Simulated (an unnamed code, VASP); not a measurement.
# Two plane-wave programs on ScAl7N8

```
Sc Al N
1.0
     3.37118    0.00000    4.21487
     3.37118    0.00000   -4.21487
    -3.37118    5.85447    0.00000
Sc Al N
1 7 8
Cartesian
  0.0000 1.9639 0.0000
  -1.6702 4.8817 0.0000
  3.3712 1.9365 0.0000
  1.6702 4.8817 0.0000
  1.6856 0.9511 -2.1074
  1.6856 0.9511 2.1074
  0.0000 3.9248 -2.1365
  0.0000 3.9248 2.1365
  3.3712 1.9595 -2.0397
  3.3712 1.9595 2.0397
  1.6856 4.8725 -2.1074
  1.6856 4.8725 2.1074
  1.7623 0.9148 0.0000
  0.0000 4.0096 0.0000
  4.9800 0.9148 0.0000
  3.3712 3.9172 0.0000
```

Alike in both runs: functional PBE; k mesh 4 × 4 × 4; occupations gaussian, width 0.1 eV; no spin polarisation.

The unnamed code relaxed the structure, and its values are those at the end. VASP's run is a single point on that final structure, the one shown.

|  | VASP | unnamed code |
| --- | --- | --- |
| version | VASP 6.6.1 | unnamed code |
| potentials or method | VASP PAW PBE potentials, release 64 (Sc_sv, Al, N) | scalar-relativistic, plane waves, PAW |
| plane-wave cutoff (eV) | 600 | 420 |
| valence electrons in the cell | 72 | 72 |

VASP gave:

```
gap on the k mesh at the Fermi level (eV) : 2.93
least direct gap on the mesh (eV)         : 2.93
pressure (GPa)                            : -0.1
rms of the force components (eV/Å)        : 0.018
```

Question: What did the unnamed code give for the same quantities?

Answer: gap on the k mesh at the Fermi level (eV): 2.92; least direct gap on the mesh (eV): 2.92; pressure (GPa): 0.0; rms of the force components (eV/Å): 0.003.

With one functional, cell and mesh, what is left measures potentials, basis and numerics.

How long it took:

|  | unnamed code | VASP |
| --- | --- | --- |
| wall time | 13 s | not given |
| run on | 8 threads | 1 core |
| processor | Intel Xeon 6975P-C (Granite Rapids) | virtual AMD Turin |
| launch command | `dft run input.yaml --threads 8 --pin off --max-ram 24576MiB --backend cpu --events-out ev --progress --plain --runs-dir out` | `mpirun -np 1 vasp_std > vasp.out` |

Each time is that of a single run on a host shared with other jobs, which can slow it. The unnamed code's time covers its whole relaxation, of 10 steps. The unnamed code was a development build. These times show the scale of the cost.
